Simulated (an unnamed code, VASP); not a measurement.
**Two plane-wave programs on TaN**

The input POSCAR:

```
TaN
1.0
    2.7323076900      0.0000000000      0.0000000000
    0.0000000000      2.7323076900      0.0000000000
    0.0000000000      0.0000000000      2.7323076900
Ta N
1 1
Direct
    0.0000000000      0.0000000000      0.0000000000
    0.5000000000      0.5000000000      0.5000000000
```

File INCAR.step1:

```
PREC = Accurate ; ENCUT = 600
EDIFF = 1E-5 ; ISMEAR = -1
SIGMA = 0.05 ; LREAL = F
LASPH = T ; NELM = 60
ALGO = Normal ; LWAVE = T
LCHARG = F ; GGA = PE
NBANDS = 15
```

File INCAR.step2:

```
PREC = Accurate ; ENCUT = 600
EDIFF = 1E-6 ; ISMEAR = -1
SIGMA = 0.05 ; LREAL = F
LASPH = T ; NELM = 60
ALGO = Normal ; ISIF = 3
LWAVE = F ; LCHARG = F
GGA = PE ; LHFCALC = T
AEXX = 0.25 ; HFSCREEN = 0.3
PRECFOCK = Normal ; IBRION = 2
NSW = 60 ; EDIFFG = -0.01
ISTART = 1
```

Contents of KPOINTS:

```
regular mesh
0
Gamma
  5 5 5
```

input

```
crystal:
  lattice:
    - [2.73230769, 0.0, 0.0]
    - [0.0, 2.73230769, 0.0]
    - [0.0, 0.0, 2.73230769]
  atoms:
    - { symbol: Ta, position: [0.0, 0.0, 0.0] }
    - { symbol: "N", position: [0.5, 0.5, 0.5] }
hamiltonian:
  xc: { exchange: pbe, correlation: pbe, exx: { coeff: 0.25, omega: 0.3 } }
  pseudopotentials: { kind: paw }
kpoints:
  mp_grid: { grid: [5, 5, 5] }
scf:
  occupations: { method: fermi_dirac, width: 0.05 }
output:
  forces: true
  stress: true
  eigenvalues: true
relax:
  f_tol: 0.01
  max_steps: 40
  cell: { stress_tol: 0.05 }
```

Alike in both runs: task relaxation of cell and atoms; functional PBE-based screened hybrid with a share of 0.25 of exact exchange and HFSCREEN = 0.3; k mesh 5 × 5 × 5; occupations fermi-dirac, width 0.05 eV; no spin polarisation.

|  | VASP | unnamed code |
| --- | --- | --- |
| version | VASP 6.6.1 | unnamed code |
| potentials or method | VASP PAW PBE potentials, release 64 (Ta_pv, N) | unnamed-code PAW |
| plane-wave cutoff (eV) | 600 | 420 |
| valence electrons in the cell | 16 | 18 |

|  | VASP | unnamed code | unnamed code less VASP |
| --- | --- | --- | --- |
| gap on the k mesh at the Fermi level, each at its own relaxed structure (eV) | none | none | - |
| relaxed volume (Å³/atom) | 10.17 | 10.18 | +0.013 |
| relaxed length of the cell vector where the two differ most in proportion (Å) | 2.729 | 2.730 | +0.0011 |

VASP's potentials were made for PBE, not for PBE-based screened hybrid. A gap of «none» marks a metal or a gap that the smearing closes. VASP's potentials hold 16 valence electrons a cell and the unnamed code's 18, so a difference there can come from the potentials and not from the codes.

The k mesh is coarse, so the values compare programs but aren't converged. Neither program's run includes spin-orbit coupling. Noted on the unnamed code's run: the plane-wave basis is chosen anew once the cell has moved, so the energies of steps on either side of that aren't comparable.

Cost of the runs:

- unnamed code: 29 s of wall time on 1 NVIDIA H100 GPU, with 2 threads of an AMD EPYC 7R13 (Zen 3).

Each run was timed once on a host shared with other jobs, which can slow it. The unnamed code's time covers its whole relaxation, of 4 steps. The unnamed code was a development build.
